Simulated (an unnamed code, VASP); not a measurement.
One calculation of MgS, two programs

The input INCAR:

```
PREC = Accurate ; ENCUT = 600
EDIFF = 1E-7 ; ISMEAR = 0
SIGMA = 0.02 ; LREAL = False
LASPH = True ; NELM = 120
ALGO = Normal ; ISIF = 3
LWAVE = False ; LCHARG = False
GGA = PE ; IBRION = 2
NSW = 100 ; EDIFFG = -0.002
GGA_COMPAT = False ; NELMIN = 4
```

Contents of KPOINTS:

```
regular mesh
0
Gamma
  8 8 8
```

The input POSCAR:

```
MgS
1.0
    0.0000000000      2.5950000000      2.5950000000
    2.5950000000      0.0000000000      2.5950000000
    2.5950000000      2.5950000000      0.0000000000
Mg S
1 1
Direct
    0.0000000000      0.0000000000      0.0000000000
    0.5000000000      0.5000000000      0.5000000000
```

Input for the unnamed code:

```yaml
crystal:
  lattice:
    - [0.0, 2.595, 2.595]
    - [2.595, 0.0, 2.595]
    - [2.595, 2.595, 0.0]
  atoms:
    - { symbol: Mg, position: [0.0, 0.0, 0.0] }
    - { symbol: S, position: [0.5, 0.5, 0.5] }
basis:
  ecutwfc: 420
kpoints:
  mp_grid: { grid: [8, 8, 8] }
hamiltonian:
  xc: pbe
  pseudopotentials: { kind: paw, paw: { folder: soft_1 } }
scf:
  occupations: { method: gaussian, width: 0.02 }
output:
  forces: true
  stress: true
  eigenvalues: true
  write_density: true
  write_potential: true
  elf: true
  volumetric_format: npy
relax:
  adjacent_minimum: "off"
  f_tol: 0.002
  max_steps: 80
  cell: { stress_tol: 0.02 }
```

Alike in both runs: task relaxation of cell and atoms; functional PBE; k mesh 8 × 8 × 8; occupations gaussian, width 0.02 eV; no spin polarisation.

|  | VASP | unnamed code |
| --- | --- | --- |
| version | VASP 6.6.1 | unnamed code |
| potentials or method | VASP PAW PBE potentials, release 64 (Mg, S) | scalar-relativistic, plane waves, PAW |
| plane-wave cutoff (eV) | 600 | 420 |
| valence electrons in the cell | 8 | 16 |

```tsv
	VASP	unnamed code	unnamed code less VASP
gap on the k mesh at the Fermi level, each at its own relaxed structure (eV)	2.75	2.76	+0.006
relaxed volume (Å³/atom)	17.81	17.88	+0.064
relaxed length of the cell vector where the two differ most in proportion (Å)	3.693	3.698	+0.0044
```

VASP's potentials hold 8 valence electrons a cell and the unnamed code's 16, so a difference there can come from the potentials and not from the codes.

How long it took:

- unnamed code: 0.92 s of wall time on 4 threads of an Intel Xeon 6975P-C (Granite Rapids), started by `dft run input.yaml --threads 4 --pin off --max-ram 10240MiB --backend cpu --events-out ev --progress --plain --runs-dir out`.

Each run was timed once on a host shared with other jobs, which can slow it. The unnamed code's time covers its whole relaxation, of 4 steps. The unnamed code was a development build. These times show the scale of the cost.
